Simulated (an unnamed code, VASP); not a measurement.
# Li2B3: VASP beside the unnamed code

```
CELL_PARAMETERS angstrom
-2.59585 1.61057 2.87410
2.59585 -1.61057 2.87410
2.59585 1.61057 -2.87410
ATOMIC_POSITIONS crystal
Li 0.00000 0.00000 0.00000
Li 0.50000 0.00000 0.50000
B 0.86195 0.36195 0.50000
B 0.13805 0.63805 0.50000
B 0.50000 0.50000 0.00000
```

Alike in both runs: functional PBE; k mesh 5 × 5 × 5; occupations gaussian, width 0.2 eV; no spin polarisation.

The unnamed code relaxed the structure, and its values are those at the end. VASP's run is a single point on that final structure, the one shown.

```csv
,VASP,unnamed code
version,VASP 6.6.1,unnamed code
potentials or method,"VASP PAW PBE potentials, release 64 (Li_sv, B)","scalar-relativistic, plane waves, PAW"
plane-wave cutoff (eV),750,420
valence electrons in the cell,15,15
```

```csv
,VASP,unnamed code,unnamed code less VASP
gap on the k mesh at the Fermi level (eV),none,none,-
pressure (GPa),-0.3,-0.2,+0.17
rms of the force components (eV/Å),0.001,0.006,+0.0043
```

A gap of «none» marks a metal or a gap that the smearing closes.

The k mesh is coarse, so the values compare programs but aren't converged.

How long it took:

- unnamed code: 25 s of wall time on 1 thread of an Arm Neoverse V1, started by `dft run input.yaml --threads 1 --pin off --max-ram 2560MiB --backend cpu --events-out ev --progress --plain --runs-dir out`.

Each run was timed once on a host shared with other jobs, which can slow it. The unnamed code's time covers its whole relaxation, of 16 steps. The unnamed code was a development build. These times show the scale of the cost.
